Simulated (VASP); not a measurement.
Here is a VASP 6.6.1 calculation.

INCAR

```
SYSTEM = Au
PREC     = Accurate       ! precision mode
ENCUT    = 500            ! plane-wave cutoff, eV
EDIFF    = 1E-7           ! SCF threshold, eV
ISMEAR   = 0              ! smearing method
SIGMA    = 0.1            ! smearing width, eV
LREAL    = .False.        ! projectors in reciprocal space
LASPH    = .True.         ! aspherical terms in the spheres
NELM     = 120            ! most SCF steps
ALGO     = Normal         ! electronic algorithm
ISIF     = 3              ! what is computed and relaxed
LWAVE    = .False.        ! write WAVECAR
LCHARG   = .False.        ! write CHGCAR
GGA      = PE             ! functional
IBRION   = 2              ! ionic algorithm
NSW      = 100            ! ionic steps
EDIFFG   = -0.002         ! ionic threshold
GGA_COMPAT= .False.      
NELMIN   = 4
```

The input KPOINTS:

```
regular mesh
0
Gamma
  18 18 18
  0 0 0
```

Contents of POSCAR:

```
Au
1.0
    0.0000000000      2.0828567341      2.0828567341
    2.0828567341      0.0000000000      2.0828567341
    2.0828567341      2.0828567341      0.0000000000
Au
1
Direct
    0.0000000000      0.0000000000      0.0000000000
```

Potentials or basis: VASP PAW PBE potentials, release 64 (Au).

Run with:

```bash
$ cat potpaw_PBE.64/Au/POTCAR > POTCAR
$ mpirun -np 1 vasp_std > vasp.out
```

Q: Predict the space group after relaxing (to 0.1 Å).

A: Fm-3m (No. 225).

Q: What does it give for the band gap on the k mesh?

A: Zero (an odd number of electrons rules out a gap without spin polarisation).

Q: Estimate the relaxed cell.

A: a = 2.938 Å, b = 2.938 Å, c = 2.938 Å, α = 60.00°, β = 60.00°, γ = 60.00°.

Final structure:
```
Au
1.0
     0.00000    2.07777    2.07777
     2.07777    0.00000    2.07777
     2.07777    2.07777    0.00000
Au
1
Direct
  0.00000 0.00000 0.00000
```

Caveat: spin-orbit coupling is left out, which moves the levels of the heavy elements.

The PBE cell relaxation behind this needed 48 s of wall time on one MPI rank of Intel Xeon (Emerald Rapids). The host was shared with other jobs.
